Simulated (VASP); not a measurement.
Write the native input for VASP 6.6.1 that does the following.

| Quantity | Value |
| --- | --- |
| Task | single point |
| Functional | PBEsol |
| Potentials or basis | VASP PAW PBE potentials, release 64 (As) |
| Cutoff | 500 eV |
| k mesh | 6 × 6 × 4 |
| Occupations | gaussian, width 0.1 eV |
| Spin | no spin polarisation |
| Dipole correction | no |
| Further INCAR settings | ALGO = Normal; EDIFF = 1e-06; NBANDS = 12 |

The structure of As lies in POSCAR:

```
As
1.0
    3.1304444090      0.0000000000      0.0000000000
   -1.5652222045      2.7110443833      0.0000000000
    0.0000000000      0.0000000000      5.0808770626
As
2
Direct
    0.3333333333      0.6666666667      0.2500000000
    0.6666666667      0.3333333333      0.7500000000
```

This isn't the form of As at room conditions, which is rhombohedral.

These files were run (other wordings do the same):

INCAR

```
SYSTEM = As
ALGO     = Normal         ! electronic algorithm
EDIFF    = 1E-6           ! SCF threshold, eV
ENCUT    = 500            ! plane-wave cutoff, eV
GGA      = PS             ! functional
GGA_COMPAT= .FALSE.      
ISIF     = 2              ! what is computed and relaxed
ISMEAR   = 0              ! smearing method
LASPH    = .TRUE.         ! aspherical terms in the spheres
LCHARG   = .FALSE.        ! write CHGCAR
LREAL    = .FALSE.        ! projectors in reciprocal space
LWAVE    = .FALSE.        ! write WAVECAR
NBANDS   = 12             ! bands
NELM     = 120            ! most SCF steps
PREC     = Accurate       ! precision mode
SIGMA    = 0.1            ! smearing width, eV
```

KPOINTS

```
k-points
0
G
  6 6 4
  0 0 0
```

Potentials or basis: VASP PAW PBE potentials, release 64 (As).

Command:

```sh
$ cat potpaw_PBE.64/As/POTCAR > POTCAR
$ mpirun -np 1 vasp_std > vasp.out
```

It gave:

* Pressure: -10.8 GPa
* Band gap on the k mesh: zero (bands 5 and 6 overlap by 7.22 eV)

Caveat: the k points lie up to 0.39 Å⁻¹ apart, too coarse for converged energies and pressures of a metal; the PAW data sets were made with another functional, which shifts forces and pressure a little.

It took 6.3 s on 1 thread of Intel Xeon 8481C (shared host), peak memory 0.15 GiB.
